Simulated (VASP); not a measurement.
# Os (Fm-3m) in VASP: single point with r2SCAN

Aim: the single point of Os with r2SCAN.

All numbers are computed with VASP 6.6.1; they aren't measurements. Logs are shortened: lines on timing, memory, paths and dates and some standing lists are left out, and cuts for length are marked.

### Step 1. The cell of the first run

Symmetry: Fm-3m, No. 225, cubic system. The conventional cell has a = 3.826 Å, b = 3.826 Å, c = 3.826 Å, α = 90.00°, β = 90.00°, γ = 90.00°. Within 3.6 Å of Os (site symmetry m-3m) lie 12 Os at 2.71 Å.

This isn't the form of Os at room conditions, which is hcp.

### Step 2. Single point, r2SCAN

Input file POSCAR:

```
Os
1.0
    0.0000000000      1.9129311828      1.9129311828
    1.9129311828      0.0000000000      1.9129311828
    1.9129311828      1.9129311828      0.0000000000
Os
1
Direct
    0.0000000000      0.0000000000      0.0000000000
```

Input file INCAR.step1:

```
SYSTEM = Os
PREC     = Accurate       ! precision mode
ENCUT    = 660            ! plane-wave cutoff, eV
ISMEAR   = 0              ! smearing method
SIGMA    = 0.1            ! smearing width, eV
LREAL    = .FALSE.        ! projectors in reciprocal space
LASPH    = .TRUE.         ! aspherical terms in the spheres
NELM     = 120            ! most SCF steps
NBANDS   = 10             ! bands
GGA      = PE             ! functional
ALGO     = Normal         ! electronic algorithm
EDIFF    = 1E-5           ! SCF threshold, eV
LWAVE    = .TRUE.         ! write WAVECAR
LCHARG   = .FALSE.        ! write CHGCAR
GGA_COMPAT= .FALSE.
```

Input file INCAR.step2:

```
SYSTEM = Os
PREC     = Accurate       ! precision mode
ENCUT    = 660            ! plane-wave cutoff, eV
EDIFF    = 1E-6           ! SCF threshold, eV
ISMEAR   = 0              ! smearing method
SIGMA    = 0.1            ! smearing width, eV
LREAL    = .FALSE.        ! projectors in reciprocal space
LASPH    = .TRUE.         ! aspherical terms in the spheres
NELM     = 120            ! most SCF steps
ALGO     = Normal         ! electronic algorithm
ISIF     = 2              ! what is computed and relaxed
LWAVE    = .FALSE.        ! write WAVECAR
LCHARG   = .FALSE.        ! write CHGCAR
METAGGA  = R2SCAN         ! meta-GGA
LMIXTAU  = .TRUE.       
NBANDS   = 10             ! bands
ISTART   = 1            
GGA_COMPAT= .FALSE.
```

Input file KPOINTS:

```
Automatic mesh
0
G
  8 8 8
  0 0 0
```

Potentials or basis: VASP PAW PBE potentials, release 64 (Os).

On the command line:

```console
> cat potpaw_PBE.64/Os/POTCAR > POTCAR
> cp INCAR.step1 INCAR
> mpirun -np 1 vasp_std > vasp.out
> cp INCAR.step2 INCAR
> mpirun -np 1 vasp_std > vasp.out
```

OUTCAR:

```text
SYSTEM = Os
   PREC = Accurate
   ENCUT = 660
   EDIFF = 1E-6
   ISMEAR = 0
   LREAL = .FALSE.
   LASPH = .TRUE.
   NELM = 120
   ISIF = 2
   METAGGA = R2SCAN
   ISTART = 1

 ion  position               nearest neighbor table
   1  0.000  0.000  0.000-

  LATTYP: Found a face centered cubic cell.
 ALAT       =     3.8258623656

  Lattice vectors:

 A1 = (   0.0000000000,   1.9129311828,   1.9129311828)
 A2 = (   1.9129311828,   0.0000000000,   1.9129311828)
 A3 = (   1.9129311828,   1.9129311828,   0.0000000000)

Analysis of symmetry for initial positions (statically):
=====================================================================
 Subroutine PRICEL returns:
 Original cell was already a primitive cell.

 Routine SETGRP: Setting up the symmetry group for a
 face centered cubic supercell.

 Subroutine GETGRP returns: Found 48 space group operations
 (whereof 48 operations were pure point group operations)
 out of a pool of 48 trial point group operations.

The static configuration has the point symmetry O_h .

Analysis of symmetry for dynamics (positions and initial velocities):
=====================================================================
 Subroutine PRICEL returns:
 Original cell was already a primitive cell.

 Routine SETGRP: Setting up the symmetry group for a
 face centered cubic supercell.

 Subroutine GETGRP returns: Found 48 space group operations
 (whereof 48 operations were pure point group operations)
 out of a pool of 48 trial point group operations.

The dynamic configuration has the point symmetry O_h .

 Subroutine INISYM returns: Found 48 space group operations
 (whereof 48 operations are pure point group operations),
 and found     1 'primitive' translations

----------------------------------------------------------------------------------------

                                     Primitive cell

  volume of cell :      14.0000

  direct lattice vectors                    reciprocal lattice vectors
     0.000000000  1.912931183  1.912931183    -0.261378979  0.261378979  0.261378979
     1.912931183  0.000000000  1.912931183     0.261378979 -0.261378979  0.261378979
     1.912931183  1.912931183  0.000000000     0.261378979  0.261378979 -0.261378979

  length of vectors
     2.705293223  2.705293223  2.705293223     0.452721672  0.452721672  0.452721672

  position of ions in fractional coordinates (direct lattice)
     0.000000000  0.000000000  0.000000000

  ion indices of the primitive-cell ions
   primitive index   ion index
                 1           1
[... 77 lines left out ...]
   NFREE  =      0    steps in history (QN), initial steepest desc. (CG)
   ISIF   =      2    stress and relaxation
   ISYM   =      2    0-nonsym 1-usesym 2-fastsym
   POTIM  = 0.5000    time-step for ionic-motion
   TEBEG  =    0.0;   TEEND  =   0.0 temperature during run
   PSTRESS=    0.0 pullay stress
   NELECT =       8.0000    total number of electrons
   NUPDOWN=      -1.0000    fix difference up-down
   EMIN   =  10.00;   EMAX   =-10.00  energy-range for DOS
   EFERMI =   0.00;   METHOD = LEGACY
   ISMEAR =     0;   SIGMA  =   0.10  broadening in eV -4-tet -1-fermi 0-gaus
   EFERMI_NEDOS =   21; number of points for ismear=-14 and -15
   IALGO  =     38    algorithm
   IMIX   =      4    mixing-type and parameters
     AMIX     =   0.40;   BMIX     =  1.00
     AMIX_MAG =   1.60;   BMIX_MAG =  1.00
  volume/ion in A,a.u.               =      14.00        94.48
  Fermi-wavevector in a.u.,A,eV,Ry     =   1.358508  2.567208 25.110144  1.845544
  Thomas-Fermi vector in A             =   2.485335
   LORBIT       =      0    0 simple, 1 ext, 2 COOP (PROOUT), +10 PAW based schemes
   METAGGA = R2SCAN    functional components
   LHFCALC =     F    Hartree Fock is set to
   AEXX    =    0.0000 exact exchange contribution
   IVDW    =     0    specifies the selected vdW correction
   LEPSILON=     F    determine dielectric tensor
   LRPA    =     F    only Hartree local field effects (RPA)
 non-spin polarized calculation
 Gauss-broadening in eV      SIGMA  =   0.10
  energy-cutoff  :      660.00
  volume of cell :       14.00
 maximum number of plane-waves:       553
   NGX = 11   NGY = 11   NGZ = 11

 number of electron       8.0000000 magnetization

 Free energy of the ion-electron system (eV)
  ---------------------------------------------------
  ext. energy  EPLUGINS =         0.00000000
  ---------------------------------------------------
  free energy    TOTEN  =       -52.86708283 eV

  energy without entropy =      -52.85934838  energy(sigma->0) =      -52.86321560

 E-fermi :   8.9064     XC(G=0): -15.3863

 val. band max:        8.8756503950   @ k =  -0.3750   0.3750   0.1250
 cond. band min:       8.9492457401   @ k =  -0.2500   0.2500   0.0000
 fundamental gap:      0.0735953451
 Fermi energy:         8.9064080339

 k-point     1 :       0.0000    0.0000    0.0000
  band No.  band energies     occupation
      1      -2.1765      2.00000
      2       6.0038      2.00000
      3       6.0038      2.00000
      4       6.0038      2.00000
      5       9.1643      0.00026
      6       9.1643      0.00026
      7      24.0743      0.00000
      8      30.2259      0.00000
      9      30.2259      0.00000
     10      30.2259      0.00000
[... 287 lines left out ...]
 k-point    24 :      -0.3750    0.2500    0.1250
  band No.  band energies     occupation
      1       2.7536      2.00000
      2       4.2744      2.00000
      3       6.1504      2.00000
      4       7.4490      2.00000
      5      11.2643      0.00000
      6      15.8563      0.00000
      7      17.7444      0.00000
      8      26.4404      0.00000
      9      27.1501      0.00000
     10      30.6225      0.00000

 [... further k-points ...]

------------------------ aborting loop because EDIFF is reached ----------------------------------------

  FORCE on cell =-STRESS in cart. coord.  units (eV):
  Direction    XX          YY          ZZ          XY          YZ          ZX
  --------------------------------------------------------------------------------------
  -------------------------------------------------------------------------------------
  Total        0.2801829      0.2801829      0.2801829      0.0000000     -0.0000000      0.0000000
  in kB       32.0644810     32.0644810     32.0644810      0.0000000     -0.0000000      0.0000000
  external PRESSURE =      32.0644810 kB  Pullay stress =       0.0000000 kB

 VOLUME and BASIS-vectors are now :
 -----------------------------------------------------------------------------
  energy-cutoff  :      660.00
  volume of cell :       14.00
      direct lattice vectors                 reciprocal lattice vectors
     0.000000000  1.912931183  1.912931183    -0.261378979  0.261378979  0.261378979
     1.912931183  0.000000000  1.912931183     0.261378979 -0.261378979  0.261378979
     1.912931183  1.912931183  0.000000000     0.261378979  0.261378979 -0.261378979

 POSITION                                       TOTAL-FORCE (eV/Angst)
 -----------------------------------------------------------------------------------
      0.00000      0.00000      0.00000         0.000000     -0.000000      0.000000
 -----------------------------------------------------------------------------------
    total drift:                                0.000000      0.000000     -0.000000

  FREE ENERGIE OF THE ION-ELECTRON SYSTEM (eV)
  ---------------------------------------------------
  free  energy   TOTEN  =       -52.8670828266 eV

  energy  without entropy=      -52.8593483824  energy(sigma->0) =      -52.86321560
```

OUTCAR.step1:

```text
SYSTEM = Os
   PREC = Accurate
   ENCUT = 660
   ISMEAR = 0
   LREAL = .FALSE.
   LASPH = .TRUE.
   NELM = 120
[... 528 lines left out ...]
 -----------------------------------------------------------------------------------
      0.00000      0.00000      0.00000         0.000000      0.000000      0.000000
 -----------------------------------------------------------------------------------
    total drift:                               -0.000000      0.000000      0.000000

  FREE ENERGIE OF THE ION-ELECTRON SYSTEM (eV)
  ---------------------------------------------------
  free  energy   TOTEN  =       -11.1173524109 eV

  energy  without entropy=      -11.1093892234  energy(sigma->0) =      -11.11337082
```

It took 27 s on 1 thread of Intel Xeon (Emerald Rapids), shared host; peak memory 0.15 GiB.

What came out:

```
Free energy            : -52.8671 eV
Pressure               : 3.2 GPa
Band gap on the k mesh : zero (bands 4 and 5 overlap by 3.46 eV)
```

Levels at points of the mesh, in eV from the Fermi level:
```
           k point  band 1  band 2  band 3  band 4  band 5  band 6  band 7  band 8  band 9
(0.00, 0.00, 0.00)  -11.08   -2.90   -2.90   -2.90    0.26    0.26   15.17   21.32   21.32
(0.50, 0.00, 0.00)   -7.83   -3.08   -3.08   -0.03    2.77    2.77    9.71   14.73   21.65
(0.50, 0.50, 0.00)   -7.71   -6.98    2.65    2.71    3.48    3.48   13.13   13.13   13.19
```

Caveat: the cell stands under pressure; the PAW data sets were made with another functional, which shifts forces and pressure a little; spin-orbit coupling is left out, which moves the levels of the heavy elements.

The gap in the log of VASP goes by the Fermi energy; the results here count the filled bands.